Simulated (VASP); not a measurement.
Write the native input for VASP 6.6.1 that does the following.

```yaml
Task: single point
Functional: PBE
Potentials_or_basis: VASP PAW PBE potentials, release 64 (Ta_pv, S)
Cutoff: 400 eV
k_mesh: 17 × 17 × 1
Occupations: gaussian, width 0.02 eV
Spin: no spin polarisation
Dipole_correction: no
Further_INCAR_settings: ALGO = Normal; EDIFF = 1e-06; NBANDS = 18; NELMDL = -8
```

The structure of TaS2 lies in POSCAR:

```
TaS2
1.0
    3.3385202152      0.0000000000      0.0000000000
   -1.6692601076      2.8912433174      0.0000000000
    0.0000000000      0.0000000000     18.0992923037
Ta S
1 2
Direct
    0.0000000000      0.0000000000      0.4994474922
    0.6666666700      0.3333333300      0.5856191600
    0.6666666700      0.3333333300      0.4143808400
```

The input as run:

INCAR

```
SYSTEM = TaS2
PREC = Accurate
ENCUT = 400
EDIFF = 1E-6
ISMEAR = 0
SIGMA = 0.02
LREAL = .FALSE.
LASPH = .TRUE.
NELM = 120
ALGO = Normal
ISIF = 2
LWAVE = .FALSE.
LCHARG = .FALSE.
GGA = PE
NBANDS = 18
GGA_COMPAT = .FALSE.
NELMDL = -8
```

KPOINTS

```
Automatic mesh
0
G
  17 17 1
  0 0 0
```

Potentials or basis: VASP PAW PBE potentials, release 64 (Ta_pv, S).

Command:

```bash
$ cat potpaw_PBE.64/Ta_pv/POTCAR potpaw_PBE.64/S/POTCAR > POTCAR
$ mpirun -np 1 vasp_std > vasp.out
```

Results of the run:

- Largest force: 0.374 eV/Å
- Band gap on the k mesh: zero (an odd number of electrons rules out a gap without spin polarisation)

Caveat: there is no dipole correction, which matters where the two faces differ; spin-orbit coupling is left out, which moves the levels of the heavy elements; an odd number of electrons without spin polarisation forces a metal; a magnetic or distorted state may lie lower.

Wall time 100 s on 1 thread of Intel Xeon 8481C, with other jobs on the host, peak memory 0.27 GiB.
